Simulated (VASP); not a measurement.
# BaTiO3 in VASP: further runs, part 3 of 3

VASP 6.6.1. Earlier steps stand in the parts before.

## Step 5: Electric field gradients, PBEsol (12.34 Å³/atom)

This run uses another cell than the first one, of 12.34 Å³/atom.

Contents of INCAR:

```
PREC     = Accurate       # precision mode
ENCUT    = 1000           # plane-wave cutoff, eV
EDIFF    = 1E-8           # SCF threshold, eV
ISMEAR   = -1             # smearing method
SIGMA    = 0.08           # smearing width, eV
LREAL    = False          # projectors in reciprocal space
LASPH    = True           # aspherical terms in the spheres
NELM     = 120            # most SCF steps
ALGO     = Normal         # electronic algorithm
ISIF     = 2              # what is computed and relaxed
LWAVE    = False          # write WAVECAR
LCHARG   = False          # write CHGCAR
GGA      = PS             # functional
LEFG     = True         
NBANDS   = 28             # bands
GGA_COMPAT= False
```

Contents of KPOINTS:

```
regular mesh
0
Gamma
  7 7 7
```

Contents of POSCAR:

```
BaTiO3
1.0
    3.9457420220      0.0000000000      0.0000000000
    0.0000000000      3.9457420220      0.0000000000
    0.0000000000      0.0000000000      3.9636960459
Ba Ti O
1 1 3
Direct
    0.0000000000      0.0000000000      0.0000000000
    0.5000000000      0.5000000000      0.4820000000
    0.5000000000      0.5000000000      0.0160000000
    0.5000000000      0.0000000000      0.5150000000
    0.0000000000      0.5000000000      0.5150000000
```

Potentials or basis: VASP PAW PBE potentials, release 64 (Ba_sv, Ti_sv, O_h).

Launch:

```console
$ cat potpaw_PBE.64/Ba_sv/POTCAR potpaw_PBE.64/Ti_sv/POTCAR potpaw_PBE.64/O_h/POTCAR > POTCAR
$ mpirun -np 1 vasp_std > vasp.out
```

OUTCAR:

```text
PREC = Accurate
   ENCUT = 1000
   EDIFF = 1E-8
   ISMEAR = -1
   LREAL = False
   LASPH = True
   NELM = 120
   ISIF = 2
   GGA = PS

 ion  position               nearest neighbor table
   1  0.000  0.000  0.000-   4 2.75   5 2.75   5 2.75   4 2.75   3 2.79   3 2.79   3 2.79   3 2.79
                             4 2.84   5 2.84   5 2.84   4 2.84   2 3.38   2 3.38   2 3.38   2 3.38
   2  0.500  0.500  0.482-   3 1.85   4 1.98   5 1.98   4 1.98   5 1.98   3 2.12   1 3.38   1 3.38
                             1 3.38   1 3.38   1 3.46   1 3.46   1 3.46   1 3.46
   3  0.500  0.500  0.016-   2 1.85   2 2.12   1 2.79   1 2.79   1 2.79   1 2.79
   4  0.500  0.000  0.515-   2 1.98   2 1.98   1 2.75   1 2.75   1 2.84   1 2.84
   5  0.000  0.500  0.515-   2 1.98   2 1.98   1 2.75   1 2.75   1 2.84   1 2.84

  LATTYP: Found a simple tetragonal cell.
 ALAT       =     3.9457420220
 C/A-ratio  =     1.0045502275

  Lattice vectors:

 A1 = (   3.9457420220,   0.0000000000,   0.0000000000)
 A2 = (   0.0000000000,   3.9457420220,   0.0000000000)
 A3 = (   0.0000000000,   0.0000000000,   3.9636960459)

Analysis of symmetry for initial positions (statically):
=====================================================================
 Subroutine PRICEL returns:
 Original cell was already a primitive cell.

 Routine SETGRP: Setting up the symmetry group for a
 simple tetragonal supercell.

 Subroutine GETGRP returns: Found  8 space group operations
 (whereof  8 operations were pure point group operations)
 out of a pool of 16 trial point group operations.

The static configuration has the point symmetry C_4v.

Analysis of symmetry for dynamics (positions and initial velocities):
=====================================================================
 Subroutine PRICEL returns:
 Original cell was already a primitive cell.

 Routine SETGRP: Setting up the symmetry group for a
 simple tetragonal supercell.

 Subroutine GETGRP returns: Found  8 space group operations
 (whereof  8 operations were pure point group operations)
 out of a pool of 16 trial point group operations.

The dynamic configuration has the point symmetry C_4v.

 Subroutine INISYM returns: Found  8 space group operations
 (whereof  8 operations are pure point group operations),
 and found     1 'primitive' translations

----------------------------------------------------------------------------------------

                                     Primitive cell

  volume of cell :      61.7103

  direct lattice vectors                    reciprocal lattice vectors
     3.945742022  0.000000000  0.000000000     0.253437755  0.000000000  0.000000000
     0.000000000  3.945742022  0.000000000     0.000000000  0.253437755  0.000000000
     0.000000000  0.000000000  3.963696046     0.000000000  0.000000000  0.252289779

  length of vectors
     3.945742022  3.945742022  3.963696046     0.253437755  0.253437755  0.252289779

  position of ions in fractional coordinates (direct lattice)
     0.000000000  0.000000000  0.000000000
     0.500000000  0.500000000  0.482000000
     0.500000000  0.500000000  0.016000000
     0.500000000  0.000000000  0.515000000
[... 97 lines left out ...]
   EFERMI_NEDOS =   21; number of points for ismear=-14 and -15
   IALGO  =     38    algorithm
   IMIX   =      4    mixing-type and parameters
     AMIX     =   0.40;   BMIX     =  1.00
     AMIX_MAG =   1.60;   BMIX_MAG =  1.00
  volume/ion in A,a.u.               =      12.34        83.29
  Fermi-wavevector in a.u.,A,eV,Ry     =   1.416801  2.677366 27.311324  2.007326
  Thomas-Fermi vector in A             =   2.538098
   LORBIT       =      0    0 simple, 1 ext, 2 COOP (PROOUT), +10 PAW based schemes
   GGA     = PS    functional components
   LHFCALC =     F    Hartree Fock is set to
   AEXX    =    0.0000 exact exchange contribution
   IVDW    =     0    specifies the selected vdW correction
   LEPSILON=     F    determine dielectric tensor
   LRPA    =     F    only Hartree local field effects (RPA)
 non-spin polarized calculation
  energy-cutoff  :     1000.00
  volume of cell :       61.71
 maximum number of plane-waves:      4457
 NGX is ok and might be reduce to    42

 number of electron      39.9999996 magnetization

 Free energy of the ion-electron system (eV)
  ---------------------------------------------------
  ext. energy  EPLUGINS =         0.00000000
  ---------------------------------------------------
  free energy    TOTEN  =       -41.98108084 eV

  energy without entropy =      -41.98107999  energy(sigma->0) =      -41.98108042

 E-fermi :   5.3563     XC(G=0): -11.7198

 val. band max:        4.3035784505   @ k =   0.4286   0.4286   0.4286
 cond. band min:       6.2210479867   @ k =   0.0000   0.0000   0.0000
 fundamental gap:      1.9174695362
 Fermi energy:         5.3563389471

 k-point     1 :       0.0000    0.0000    0.0000
  band No.  band energies     occupation
      1     -51.7338      2.00000
      2     -28.1328      2.00000
      3     -28.0810      2.00000
      4     -28.0810      2.00000
      5     -20.3282      2.00000
      6     -12.5363      2.00000
[... 733 lines left out ...]
     27      13.0137      0.00000
     28      13.4360      0.00000

 [... further k-points ...]
[... 5 lines left out ...]
  --------------------------------------------------------------------------------------
  -------------------------------------------------------------------------------------
  Total        1.9994062      1.9994062      2.6551237      0.0000000      0.0000000      0.0000000
  in kB       51.9103439     51.9103439     68.9346569      0.0000000      0.0000000      0.0000000
  external PRESSURE =      57.5851149 kB  Pullay stress =       0.0000000 kB

 VOLUME and BASIS-vectors are now :
 -----------------------------------------------------------------------------
  energy-cutoff  :     1000.00
  volume of cell :       61.71
      direct lattice vectors                 reciprocal lattice vectors
     3.945742022  0.000000000  0.000000000     0.253437755  0.000000000  0.000000000
     0.000000000  3.945742022  0.000000000     0.000000000  0.253437755  0.000000000
     0.000000000  0.000000000  3.963696046     0.000000000  0.000000000  0.252289779

 POSITION                                       TOTAL-FORCE (eV/Angst)
 -----------------------------------------------------------------------------------
      0.00000      0.00000      0.00000        -0.000000     -0.000000     -0.055209
      1.97287      1.97287      1.91050        -0.000000      0.000000      0.265697
      1.97287      1.97287      0.06342        -0.000000     -0.000000      0.071937
      1.97287      0.00000      2.04130        -0.000000     -0.000000     -0.141212
      0.00000      1.97287      2.04130         0.000000     -0.000000     -0.141212
 -----------------------------------------------------------------------------------
    total drift:                                0.000000     -0.000000      0.003602

  FREE ENERGIE OF THE ION-ELECTRON SYSTEM (eV)
  ---------------------------------------------------
  free  energy   TOTEN  =       -41.9810808438 eV

  energy  without entropy=      -41.9810799909  energy(sigma->0) =      -41.98108042

 Electric field gradients (V/A^2)
---------------------------------------------------------------------
 ion       V_xx      V_yy      V_zz      V_xy      V_xz      V_yz
---------------------------------------------------------------------
   1       2.223     2.223    -4.446     0.000     0.000     0.000
   2       1.091     1.091    -2.183     0.000    -0.000    -0.000
   3      -5.525    -5.525    11.049     0.000    -0.000     0.000
   4     -10.487    22.093   -11.607     0.000     0.000     0.000
   5      22.093   -10.487   -11.607     0.000    -0.000     0.000
---------------------------------------------------------------------

 Electric field gradients after diagonalization (V/A^2)
 (convention: |V_zz| > |V_xx| > |V_yy|)
----------------------------------------------------------------------
 ion       V_xx      V_yy      V_zz     asymmetry (V_yy - V_xx)/ V_zz
----------------------------------------------------------------------
   1       2.223     2.223    -4.446       0.000
   2       1.091     1.091    -2.183       0.000
   3      -5.525    -5.525    11.049       0.000
   4     -11.607   -10.487    22.093       0.051
   5     -11.607   -10.487    22.093       0.051
----------------------------------------------------------------------

           NMR quadrupolar parameters

 Cq : quadrupolar parameter    Cq=e*Q*V_zz/h
 eta: asymmetry parameters     (V_yy - V_xx)/ V_zz
 Q  : nuclear electric quadrupole moment in mb (millibarn)
----------------------------------------------------------------------
 ion       Cq(MHz)       eta       Q (mb)
----------------------------------------------------------------------
   1      -0.011       0.000       1.000
   2      -0.005       0.000       1.000
   3       0.027       0.000       1.000
   4       0.053       0.051       1.000
   5       0.053       0.051       1.000
----------------------------------------------------------------------
```

It took 3.8 min on 1 thread of Intel Xeon Platinum 8259CL at 2.50GHz (Skylake/Cascade Lake), shared host; peak memory 0.39 GiB.

What came out:

```
Free energy                             : -41.9811 eV
Pressure                                : 5.8 GPa
Largest force                           : 0.266 eV/Å
Band gap on the k mesh                  : 1.92 eV (least direct gap 2.11 eV)
Largest electric field gradient by atom : Ba -4.4; Ti -2.2; O +11.0, +22.1 (each value once) V/Å²
```

Forces in eV/Å, atoms in the order of the input:
```
Ba   0.000  0.000 -0.055
Ti   0.000  0.000  0.266
O    0.000  0.000  0.072
O    0.000  0.000 -0.141
O    0.000  0.000 -0.141
```

Stress tensor (GPa, compression positive):
```
5.19 0.00 0.00
0.00 5.19 0.00
0.00 0.00 6.89
```

Electric field gradients, principal values (V/Å²):
| atom | least | middle | greatest (by size) |
| --- | --- | --- | --- |
| 1 Ba | 2.223 | 2.223 | -4.446 |
| 2 Ti | 1.091 | 1.091 | -2.183 |
| 3 O | -5.525 | -5.525 | 11.049 |
| 4 O | -10.487 | -11.607 | 22.093 |
| 5 O | -10.487 | -11.607 | 22.093 |

Caveat: the cell stands under pressure; without QUAD_EFG the Cq values of the log hold for a quadrupole moment of 1 mb, not for the nuclei; the PAW data sets were made with another functional, which shifts forces and pressure a little; spin-orbit coupling is left out, which moves the levels of the heavy elements. A k mesh can miss the band edges.

## Step 6: Overview

```csv
potentials or basis,cell,cutoff (eV),gap on the mesh (eV),pressure (GPa),largest force (eV/Å)
"VASP PAW PBE potentials, release 64 (Ba_sv, Ti_sv, O)","a = 4.000, b = 4.000, c = 4.018 Å, angles 91.1°, 5 atoms",520,1.80,-1.7,0.37
"VASP PAW PBE potentials, release 64 (Ba_sv, Ti_sv, O)","a = 4.000, b = 4.000, c = 4.018 Å, angles 89.4°, 5 atoms",520,1.82,-1.8,0.36
"VASP PAW PBE potentials, release 64 (Ba_sv, Ti_sv, O_h)","a = 4.001, b = 4.001, c = 4.019 Å, angles 91.7°, 5 atoms",1000,1.77,-1.4,0.40
"VASP PAW PBE potentials, release 64 (Ba_sv, Ti_sv, O_h)","a = 3.946, b = 3.946, c = 3.964 Å, 5 atoms",1000,1.92,5.8,0.27
```

Alike in all rows: task electric field gradients; level PBEsol; no spin polarisation; k mesh 7 × 7 × 7; smearing fermi-dirac 0.08 eV.

Caveats: the PAW data sets were made with another functional, which shifts forces and pressure a little; spin-orbit coupling is left out, which moves the levels of the heavy elements; the cell stands under pressure (at least some runs).

Total energies depend on the potentials used, so only differences within one code and one set of settings carry meaning.
